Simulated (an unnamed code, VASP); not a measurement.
## SiW3: VASP beside the unnamed code

```
Si W
1.0
    -2.58915    2.63446    2.63446
     2.58915   -2.54384    2.54384
     2.58915    2.54384   -2.54384
Si W
1 3
Cartesian
  0.0000 0.0000 0.0000
  0.0000 0.0453 2.5892
  0.0000 2.5892 0.0453
  2.5892 0.0000 0.0000
```

Change from the starting cell: strain +0.0350 x Voigt [0, 0, 0, 1, 0, 0], atoms carried along.

Alike in both runs: task single point; functional r2SCAN; k mesh 14 × 14 × 14; occupations gaussian, width 0.15 eV; no spin polarisation.

|  | VASP | unnamed code |
| --- | --- | --- |
| version | VASP 6.6.1 | unnamed code |
| potentials or method | VASP PAW PBE potentials, release 64 (Si, W_sv) | scalar-relativistic, plane waves, PAW |
| plane-wave cutoff (eV) | 520 | 500 |
| valence electrons in the cell | 46 | 46 |

The unnamed code gave:

* gap on the k mesh at the Fermi level (eV): none
* pressure (GPa): 0.0
* traceless stress, the component that is largest in VASP (GPa): 3.50

Problem. What did VASP give for the same quantities?

Solution. gap on the k mesh at the Fermi level (eV): none; pressure (GPa): 0.7; traceless stress, the component that is largest in VASP (GPa): 3.51.

VASP's potentials were made for PBE, not for r2SCAN. A gap of «none» marks a metal or a gap that the smearing closes.

Spin-orbit coupling is off throughout.

How long it took:

|  | VASP | unnamed code |
| --- | --- | --- |
| wall time | not given | 39 s |
| run on | 4 cores (one MPI rank each) | 1 thread |
| processor | virtual AMD Turin | AMD EPYC 9R45 (Zen 5) |
| launch command | `mpirun -np 4 vasp_std > vasp.out` | `dft run input.yaml --threads 1 --pin off --max-ram 2560MiB --backend cpu --events-out ev --progress --plain --runs-dir out` |

Each run was timed once on a shared host, so it is rough. A run may also have computed things that aren't shown. The unnamed code was a development build.
